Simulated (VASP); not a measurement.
Input of a VASP 6.6.1 run:

File INCAR:

```
SYSTEM = CoO
ALGO = Normal
EDIFF = 1E-8
ENCUT = 520
GGA = PE
ISIF = 2
ISMEAR = -1
ISPIN = 2
ISYM = 0
KPAR = 4
LASPH = .TRUE.
LCHARG = .FALSE.
LEFG = .TRUE.
LMAXMIX = 4
LORBIT = 11
LREAL = .FALSE.
LWAVE = .FALSE.
MAGMOM = 2 0
NBANDS = 18
NELM = 150
PREC = Accurate
SIGMA = 0.03
```

KPOINTS

```
k-points
0
G
  13 13 15
  0 0 0
```

Contents of POSCAR:

```
CoO
1.0
   -1.5029566364      1.5029566364      2.1002022435
    1.5029566364     -1.5029566364      2.1002022435
    1.5029566364      1.5029566364     -2.1002022435
Co O
1 1
Direct
    0.0000000000      0.0000000000      0.0000000000
    0.5000000000      0.5000000000      0.0000000000
```

Potentials or basis: VASP PAW PBE potentials, release 64 (Co, O).

Command:

```sh
$ cat potpaw_PBE.64/Co/POTCAR potpaw_PBE.64/O/POTCAR > POTCAR
$ mpirun -np 4 vasp_std > vasp.out
```

Problem. Estimate the net moment.

Solution. 2.88 μB per cell.

Problem. Predict the site moments.

Solution. Co +2.54; O +0.29 μB.

Problem. Predict the pressure.

Solution. 1.2 GPa.

Stress tensor (GPa, compression positive):
```
 1.11 -0.01 -0.01
-0.01  1.11 -0.01
-0.01 -0.01  1.31
```

Caveat: without QUAD_EFG the Cq values of the log hold for a quadrupole moment of 1 mb, not for the nuclei; a cell with one magnetic atom can't hold antiferromagnetic order, which such compounds often take.

The VASP run behind this (2 atoms in its input) took 10 min of wall time on 4 MPI ranks of AMD EPYC 7R43 (Zen 3). The host was shared with other jobs.
